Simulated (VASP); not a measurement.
# PtS2 in VASP: notebook

The runs below take PtS2 through single point, with PBE+D3(BJ).

Everything below comes from runs of VASP 6.6.1. Logs are shortened: lines on timing, memory, paths and dates and some standing lists are left out, and cuts for length are marked.

## 1. The cell of the first run

The cell holds a slab with vacuum, 6 atoms: a = 3.428 Å, b = 3.428 Å, c = 23.170 Å, α = 90.00°, β = 90.00°, γ = 120.00°.

## 2. Single point, PBE+D3(BJ) (layers slid over each other)

INCAR

```
PREC     = Accurate       # precision mode
ENCUT    = 400            # plane-wave cutoff, eV
EDIFF    = 1E-6           # SCF threshold, eV
ISMEAR   = 0              # smearing method
SIGMA    = 0.1            # smearing width, eV
LREAL    = False          # projectors in reciprocal space
LASPH    = True           # aspherical terms in the spheres
NELM     = 120            # most SCF steps
ALGO     = Normal         # electronic algorithm
ISIF     = 2              # what is computed and relaxed
LWAVE    = False          # write WAVECAR
LCHARG   = False          # write CHGCAR
LDIPOL   = True         
IDIPOL   = 3            
DIPOL    = 0.5 0.5 0.397
GGA      = PE             # functional
IVDW     = 12             # dispersion correction
NBANDS   = 31             # bands
GGA_COMPAT= False        
NELMDL   = -8
```

KPOINTS

```
regular mesh
0
Gamma
  12 12 1
```

POSCAR

```
PtS2
1.0
    3.4282869062      0.0000000000      0.0000000000
   -1.7141434531      2.9689835522      0.0000000000
    0.0000000000      0.0000000000     23.1700237591
Pt S
2 4
Direct
    0.0000000000      0.0000000000      0.2553949017
    1.3333333333      0.6666666667      0.5391672425
    0.3333333333      0.6666666667      0.3165733430
    0.3333333333      0.6666666667      0.1942164603
    1.0000000000      0.0000000000      0.6003456839
    1.0000000000      0.0000000000      0.4779888012
```

Potentials or basis: VASP PAW PBE potentials, release 64 (Pt, S).

Launch:

```bash
$ cat potpaw_PBE.64/Pt/POTCAR potpaw_PBE.64/S/POTCAR > POTCAR
$ mpirun -np 1 vasp_std > vasp.out
```

OUTCAR:

```text
PREC = Accurate
   ENCUT = 400
   EDIFF = 1E-6
   ISMEAR = 0
   LREAL = False
   LASPH = True
   NELM = 120
   ISIF = 2
   GGA = PE
   IVDW = 12
   NELMDL = -8
 IVDW          = 12

 ion  position               nearest neighbor table
   1  0.000  0.000  0.255-   3 2.43   3 2.43   3 2.43   4 2.43   4 2.43   4 2.43
   2  0.333  0.667  0.539-   6 2.43   6 2.43   6 2.43   5 2.43   5 2.43   5 2.43
   3  0.333  0.667  0.317-   1 2.43   1 2.43   1 2.43
   4  0.333  0.667  0.194-   1 2.43   1 2.43   1 2.43
   5  0.000  0.000  0.600-   2 2.43   2 2.43   2 2.43
   6  0.000  0.000  0.478-   2 2.43   2 2.43   2 2.43

  LATTYP: Found a hexagonal cell.
 ALAT       =     3.4282869062
 C/A-ratio  =     6.7584844539

  Lattice vectors:

 A1 = (   3.4282869062,   0.0000000000,   0.0000000000)
 A2 = (  -1.7141434531,   2.9689835522,   0.0000000000)
 A3 = (   0.0000000000,   0.0000000000,  23.1700237591)

Analysis of symmetry for initial positions (statically):
=====================================================================
 Subroutine PRICEL returns:
 Original cell was already a primitive cell.

 Routine SETGRP: Setting up the symmetry group for a
 hexagonal supercell.

 Subroutine GETGRP returns: Found 12 space group operations
 (whereof  6 operations were pure point group operations)
 out of a pool of 24 trial point group operations.

The static configuration has the point symmetry C_3v.
 The point group associated with its full space group is D_3d.

Analysis of symmetry for dynamics (positions and initial velocities):
=====================================================================
 Subroutine PRICEL returns:
 Original cell was already a primitive cell.

 Routine SETGRP: Setting up the symmetry group for a
 hexagonal supercell.

 Subroutine GETGRP returns: Found 12 space group operations
 (whereof  6 operations were pure point group operations)
 out of a pool of 24 trial point group operations.

The dynamic configuration has the point symmetry C_3v.
 The point group associated with its full space group is D_3d.

 Subroutine INISYM returns: Found 12 space group operations
 (whereof  6 operations are pure point group operations),
 and found     1 'primitive' translations

----------------------------------------------------------------------------------------

                                     Primitive cell

  volume of cell :     235.8367

  direct lattice vectors                    reciprocal lattice vectors
     3.428286906  0.000000000  0.000000000     0.291690873  0.168407804  0.000000000
    -1.714143453  2.968983552  0.000000000     0.000000000  0.336815608  0.000000000
     0.000000000  0.000000000 23.170023759     0.000000000  0.000000000  0.043159213

  length of vectors
     3.428286906  3.428286906 23.170023759     0.336815608  0.336815608  0.043159213

  position of ions in fractional coordinates (direct lattice)
     0.000000000  0.000000000  0.255394902
     0.333333333  0.666666667  0.539167242
     0.333333333  0.666666667  0.316573343
     0.333333333  0.666666667  0.194216460
     0.000000000  0.000000000  0.600345684
     0.000000000  0.000000000  0.477988801

  ion indices of the primitive-cell ions
   primitive index   ion index
                 1           1
                 2           2
                 3           3
                 4           4
                 5           5
                 6           6

----------------------------------------------------------------------------------------

 KPOINTS: regular mesh

Automatic generation of k-mesh.
 Grid dimensions read from file:
 generate k-points for:   12   12    1

 Generating k-lattice:

  Cartesian coordinates                     Fractional coordinates (reciprocal lattice)
     0.024307573  0.014033984  0.000000000     0.083333333  0.000000000  0.000000000
     0.000000000  0.028067967  0.000000000     0.000000000  0.083333333  0.000000000
     0.000000000  0.000000000  0.043159213     0.000000000  0.000000000  1.000000000

  Length of vectors
     0.028067967  0.028067967  0.043159213

  Shift w.r.t. Gamma in fractional coordinates (k-lattice)
     0.000000000  0.000000000  0.000000000

 Subroutine IBZKPT returns following result:
 ===========================================

 Found     19 irreducible k-points:

 Following reciprocal coordinates:
            Coordinates               Weight
  0.000000  0.000000  0.000000      1.000000
  0.083333 -0.000000  0.000000      6.000000
  0.166667  0.000000  0.000000      6.000000
  0.250000  0.000000  0.000000      6.000000
  0.333333  0.000000  0.000000      6.000000
  0.416667 -0.000000  0.000000      6.000000
[... 11 lines left out ...]
  0.333333  0.250000  0.000000     12.000000
  0.333333  0.333333  0.000000      2.000000
   k-points           NKPTS =     19   k-points in BZ     NKDIM =     19   number of bands    NBANDS=     31
   number of dos      NEDOS =    301   number of ions     NIONS =      6
[... 31 lines left out ...]
   ISMEAR =     0;   SIGMA  =   0.10  broadening in eV -4-tet -1-fermi 0-gaus
   EFERMI_NEDOS =   21; number of points for ismear=-14 and -15
   IALGO  =     38    algorithm
   IMIX   =      4    mixing-type and parameters
     AMIX     =   0.40;   BMIX     =  1.00
     AMIX_MAG =   1.60;   BMIX_MAG =  1.00
  volume/ion in A,a.u.               =      39.31       265.25
  Fermi-wavevector in a.u.,A,eV,Ry     =   0.935453  1.767750 11.906078  0.875072
  Thomas-Fermi vector in A             =   2.062362
   LORBIT       =      0    0 simple, 1 ext, 2 COOP (PROOUT), +10 PAW based schemes
   GGA     = PE    functional components
   LHFCALC =     F    Hartree Fock is set to
   AEXX    =    0.0000 exact exchange contribution
   IVDW    =    12    specifies the selected vdW correction
   LEPSILON=     F    determine dielectric tensor
   LRPA    =     F    only Hartree local field effects (RPA)
 non-spin polarized calculation
 Gauss-broadening in eV      SIGMA  =   0.10
  energy-cutoff  :      400.00
  volume of cell :      235.84
 maximum number of plane-waves:      4347
 NGX is ok and might be reduce to    24
   NGX = 11   NGY = 11   NGZ = 75

 dipolmoment           0.000000      0.000000     -0.000001 electrons x Angstroem

 number of electron      44.0000010 magnetization

 dipolmoment           0.000000      0.000000      0.000002 electrons x Angstroem

 Free energy of the ion-electron system (eV)
  ---------------------------------------------------
  ext. energy  EPLUGINS =         0.00000000
  ---------------------------------------------------
  free energy    TOTEN  =       -27.33830578 eV

  energy without entropy =      -27.31616046  energy(sigma->0) =      -27.32723312

 E-fermi :   0.4951     XC(G=0):  -5.6944

 val. band max:        0.4751076544   @ k =   0.2500   0.0833   0.0000
 cond. band min:       0.5205019460   @ k =   0.1667   0.1667   0.0000
 fundamental gap:      0.0453942916
 Fermi energy:         0.4951239109

 k-point     1 :       0.0000    0.0000    0.0000
  band No.  band energies     occupation
      1     -14.7652      2.00000
      2     -14.7420      2.00000
      3     -12.8887      2.00000
      4     -12.8368      2.00000
      5      -6.3842      2.00000
      6      -6.2205      2.00000
[... 23 lines left out ...]
     30       5.4059      0.00000
     31       6.6327      0.00000

 k-point     2 :       0.0833   -0.0000    0.0000
  band No.  band energies     occupation
      1     -14.6887      2.00000
      2     -14.6656      2.00000
      3     -12.8595      2.00000
      4     -12.8093      2.00000
      5      -6.3021      2.00000
      6      -6.1406      2.00000
[... 23 lines left out ...]
     30       5.5237      0.00000
     31       6.7431      0.00000

 k-point     3 :       0.1667    0.0000    0.0000
  band No.  band energies     occupation
      1     -14.4712      2.00000
      2     -14.4489      2.00000
      3     -12.7774      2.00000
      4     -12.7323      2.00000
      5      -6.1006      2.00000
      6      -5.9536      2.00000
[... 533 lines left out ...]
     30       6.5927      0.00000
     31       8.5452      0.00000

 k-point    19 :       0.3333    0.3333    0.0000
  band No.  band energies     occupation
      1     -13.2057      2.00000
      2     -13.2057      2.00000
      3     -12.3030      2.00000
      4     -12.3030      2.00000
      5      -6.2169      2.00000
      6      -6.2025      2.00000
[... 23 lines left out ...]
     30       6.0420      0.00000
     31       8.8695      0.00000

------------------------ aborting loop because EDIFF is reached ----------------------------------------

 vacuum level on the upper side and lower side of the slab       (xc-potential included)        -0.006        -0.006

 Edisp (eV)   -1.88532

 E8    (eV) :    -0.7809

  FORCE on cell =-STRESS in cart. coord.  units (eV):
  Direction    XX          YY          ZZ          XY          YZ          ZX
  --------------------------------------------------------------------------------------
  -------------------------------------------------------------------------------------
  Total      -0.30618    -0.30618    -1.14264     0.00000    -0.00000    -0.00000
  in kB      -2.08008    -2.08008    -7.76265     0.00000    -0.00000    -0.00000
  external pressure =       -3.97 kB  Pullay stress =        0.00 kB

 VOLUME and BASIS-vectors are now :
 -----------------------------------------------------------------------------
  energy-cutoff  :      400.00
  volume of cell :      235.84
      direct lattice vectors                 reciprocal lattice vectors
     3.428286906  0.000000000  0.000000000     0.291690873  0.168407804  0.000000000
    -1.714143453  2.968983552  0.000000000     0.000000000  0.336815608  0.000000000
     0.000000000  0.000000000 23.170023759     0.000000000  0.000000000  0.043159213

 POSITION                                       TOTAL-FORCE (eV/Angst)
 -----------------------------------------------------------------------------------
      0.00000      0.00000      5.91751        -0.000000     -0.000000      0.218356
     -0.00000      1.97932     12.49252         0.000000      0.000000     -0.218356
     -0.00000      1.97932      7.33501         0.000000     -0.000000     -0.019422
     -0.00000      1.97932      4.50000        -0.000000     -0.000000     -0.031624
      0.00000      0.00000     13.91002         0.000000     -0.000000      0.031624
      0.00000      0.00000     11.07501        -0.000000      0.000000      0.019422
 -----------------------------------------------------------------------------------
    total drift:                                0.000000     -0.000000      0.000158

  FREE ENERGIE OF THE ION-ELECTRON SYSTEM (eV)
  ---------------------------------------------------
  free  energy   TOTEN  =       -29.2236259132 eV

  energy  without entropy=      -29.2014806000  energy(sigma->0) =      -29.21255326

 vacuum level on the upper side and lower side of the slab         5.689         5.689
```

Wall time 2.2 min (1 thread of Intel Xeon (Emerald Rapids), shared host); peak memory 0.33 GiB.

What came out:

```yaml
Free_energy: -29.2236 eV
Largest_force: 0.218 eV/Å
Band_gap_on_the_k_mesh: zero (bands 22 and 23 overlap by 0.68 eV)
Dispersion_energy_per_atom: -0.314 eV
```

Forces in eV/Å, atoms in the order of the input:
```
Pt   0.000  0.000  0.218
Pt   0.000  0.000 -0.218
S    0.000  0.000 -0.019
S    0.000  0.000 -0.032
S    0.000  0.000  0.032
S    0.000  0.000  0.019
```

Caveat: the cell differs from its parent crystal (layers slid over each other); spin-orbit coupling is left out, which moves the levels of the heavy elements.

## 3. Single point, PBE+D3(BJ)

INCAR

```
SYSTEM = PtS2
PREC     = Accurate       ! precision mode
ENCUT    = 400            ! plane-wave cutoff, eV
EDIFF    = 1E-6           ! SCF threshold, eV
ISMEAR   = 0              ! smearing method
SIGMA    = 0.1            ! smearing width, eV
LREAL    = .False.        ! projectors in reciprocal space
LASPH    = .True.         ! aspherical terms in the spheres
NELM     = 120            ! most SCF steps
ALGO     = Normal         ! electronic algorithm
ISIF     = 2              ! what is computed and relaxed
LWAVE    = .False.        ! write WAVECAR
LCHARG   = .False.        ! write CHGCAR
LDIPOL   = .True.       
IDIPOL   = 3            
DIPOL    = 0.5 0.5 0.386
GGA      = PE             ! functional
IVDW     = 12             ! dispersion correction
NBANDS   = 31             ! bands
GGA_COMPAT= .False.      
NELMDL   = -8
```

KPOINTS

```
regular mesh
0
Gamma
  12 12 1
  0 0 0
```

POSCAR

```
PtS2
1.0
    3.4282869062      0.0000000000      0.0000000000
   -1.7141434531      2.9689835522      0.0000000000
    0.0000000000      0.0000000000     23.1700237591
Pt S
2 4
Direct
    0.0000000000      0.0000000000      0.2553949017
    1.0000000000      1.0000000000      0.5162928594
    0.3333333333      0.6666666667      0.3165733430
    0.3333333333      0.6666666667      0.1942164603
    0.6666666667      0.3333333333      0.5774713008
    0.6666666667      0.3333333333      0.4551144181
```

Potentials or basis: VASP PAW PBE potentials, release 64 (Pt, S).

Launch:

```bash
$ cat potpaw_PBE.64/Pt/POTCAR potpaw_PBE.64/S/POTCAR > POTCAR
$ mpirun -np 1 vasp_std > vasp.out
```

Wall time 2.3 min (1 thread of Intel Xeon 8481C, shared host); peak memory 0.33 GiB.

It converged, with:

```yaml
Free_energy: -29.3436 eV
Largest_force: 0.492 eV/Å
Band_gap_on_the_k_mesh: zero (bands 22 and 23 overlap by 0.70 eV)
Dispersion_energy_per_atom: -0.328 eV
```

Forces in eV/Å, atoms in the order of the input:
```
Pt   0.000  0.000  0.492
Pt   0.000  0.000 -0.492
S    0.000  0.000 -0.047
S    0.000  0.000 -0.163
S    0.000  0.000  0.163
S    0.000  0.000  0.047
```

Levels at points of the mesh, in eV from the Fermi level:
```tsv
k point	band 20	band 21	band 22	band 23	band 24	band 25
(0.00, 0.00, 0.00)	0.26	0.33	0.33	0.67	0.67	0.70
(0.50, 0.00, 0.00)	-1.95	-1.64	-1.59	0.95	1.07	1.27
```

Caveat: spin-orbit coupling is left out, which moves the levels of the heavy elements.

## 4. Single point, PBE+D3(BJ)

INCAR

```
SYSTEM = PtS2
PREC = Accurate ; ENCUT = 400
EDIFF = 1E-6 ; ISMEAR = 0
SIGMA = 0.1 ; LREAL = .False.
LASPH = .True. ; NELM = 120
ALGO = Normal ; ISIF = 2
LWAVE = .False. ; LCHARG = .True.
LDIPOL = .True. ; IDIPOL = 3
DIPOL = 0.5 0.5 0.386 ; GGA = PE
IVDW = 12 ; LELF = .True.
LVHAR = .True. ; LVACPOTAV = .True.
NBANDS = 31 ; GGA_COMPAT = .False.
NELMDL = -8
```

KPOINTS is that of step 3.

POSCAR

```
PtS2
1.0
    3.4282869062      0.0000000000      0.0000000000
   -1.7141434531      2.9689835522      0.0000000000
    0.0000000000      0.0000000000     23.1700237591
Pt S
2 4
Direct
    0.0000000000      0.0000000000      0.2553949017
    0.6666666667      1.3333333333      0.5162928594
    0.3333333333      0.6666666667      0.3165733430
    0.3333333333      0.6666666667      0.1942164603
    0.3333333333      0.6666666667      0.5774713008
    0.3333333333      0.6666666667      0.4551144181
```

Launch:

```bash
$ cat potpaw_PBE.64/Pt/POTCAR potpaw_PBE.64/S/POTCAR > POTCAR
$ mpirun -np 1 vasp_std > vasp.out
```

It took 2.6 min on 1 thread of Intel Xeon (Emerald Rapids), shared host; peak memory 0.33 GiB.

Results (log left out):

| Item | Value |
| --- | --- |
| Free energy | -29.3110 eV |
| Largest force | 0.415 eV/Å |
| Band gap on the k mesh | zero (bands 22 and 23 overlap by 0.67 eV) |
| Dispersion energy per atom | -0.327 eV |

Forces on the atoms (eV/Å):
```
Pt   0.000  0.000  0.415
Pt   0.000  0.000 -0.415
S    0.000  0.000 -0.110
S    0.000  0.000 -0.134
S    0.000  0.000  0.134
S    0.000  0.000  0.110
```

Levels at points of the mesh, in eV from the Fermi level:
```tsv
k point	band 20	band 21	band 22	band 23	band 24	band 25
(0.00, 0.00, 0.00)	0.23	0.35	0.35	0.65	0.65	0.73
(0.50, 0.00, 0.00)	-1.90	-1.64	-1.58	0.86	1.26	1.31
```

Caveat: spin-orbit coupling is left out, which moves the levels of the heavy elements.

## 5. Single point, PBE+D3(BJ)

INCAR

```
SYSTEM = PtS2
PREC     = Accurate       ! precision mode
ENCUT    = 400            ! plane-wave cutoff, eV
EDIFF    = 1E-6           ! SCF threshold, eV
ISMEAR   = 0              ! smearing method
SIGMA    = 0.1            ! smearing width, eV
LREAL    = .FALSE.        ! projectors in reciprocal space
LASPH    = .TRUE.         ! aspherical terms in the spheres
NELM     = 120            ! most SCF steps
ALGO     = Normal         ! electronic algorithm
ISIF     = 2              ! what is computed and relaxed
LWAVE    = .FALSE.        ! write WAVECAR
LCHARG   = .TRUE.         ! write CHGCAR
LDIPOL   = .TRUE.       
IDIPOL   = 3            
DIPOL    = 0.5 0.5 0.380
GGA      = PE             ! functional
IVDW     = 12             ! dispersion correction
LELF     = .TRUE.         ! ELF
LVHAR    = .TRUE.       
LVACPOTAV= .TRUE.       
NBANDS   = 31             ! bands
GGA_COMPAT= .FALSE.      
NELMDL   = -8
```

KPOINTS

```
Automatic mesh
0
G
  12 12 1
  0 0 0
```

POSCAR

```
PtS2
1.0
    3.4282869062      0.0000000000      0.0000000000
   -1.7141434531      2.9689835522      0.0000000000
    0.0000000000      0.0000000000     23.1700237591
Pt S
2 4
Direct
    0.0000000000      0.0000000000      0.2553949017
    0.6666666667      1.3333333333      0.5046398718
    0.3333333333      0.6666666667      0.3165733430
    0.3333333333      0.6666666667      0.1942164603
    0.3333333333      0.6666666667      0.5658183132
    0.3333333333      0.6666666667      0.4434614304
```

Launch:

```bash
$ cat potpaw_PBE.64/Pt/POTCAR potpaw_PBE.64/S/POTCAR > POTCAR
$ mpirun -np 1 vasp_std > vasp.out
```

It took 1.9 min on 1 thread of Intel Xeon 8481C, shared host; peak memory 0.33 GiB.

The run converged. Its results:

```yaml
Free_energy: -29.3445 eV
Largest_force: 0.318 eV/Å
Band_gap_on_the_k_mesh: zero (bands 22 and 23 overlap by 0.67 eV)
Dispersion_energy_per_atom: -0.336 eV
```

Forces on the atoms (eV/Å):
```
Pt   0.000  0.000  0.318
Pt   0.000  0.000 -0.318
S    0.000  0.000 -0.160
S    0.000  0.000 -0.101
S    0.000  0.000  0.101
S    0.000  0.000  0.160
```

Levels at points of the mesh, in eV from the Fermi level:
```csv
k point,band 19,band 20,band 21,band 22,band 23,band 24,band 25,band 26
"(0.00, 0.00, 0.00)",0.17,0.17,0.40,0.40,0.65,0.65,0.78,0.78
"(0.50, 0.00, 0.00)",-1.99,-1.83,-1.64,-1.54,0.84,1.22,1.45,1.49
```

Caveat: spin-orbit coupling is left out, which moves the levels of the heavy elements.

## 6. Overview

```tsv
cell	gap on the mesh (eV)	largest force (eV/Å)
as given, atomic positions A	none	0.22
as given, atomic positions B	none	0.49
as given, atomic positions C	none	0.42
as given, atomic positions D	none	0.32
```

Alike in all rows: task single point; level PBE+D3(BJ); potentials or basis VASP PAW PBE potentials, release 64 (Pt, S); no spin polarisation; k mesh 12 × 12 × 1; cutoff (eV) 400; smearing gaussian 0.1 eV.

Caveats: spin-orbit coupling is left out, which moves the levels of the heavy elements.

Total energies depend on the potentials used, so only differences within one code and one set of settings carry meaning.

The gap in the log of VASP goes by the Fermi energy; the results here count the filled bands.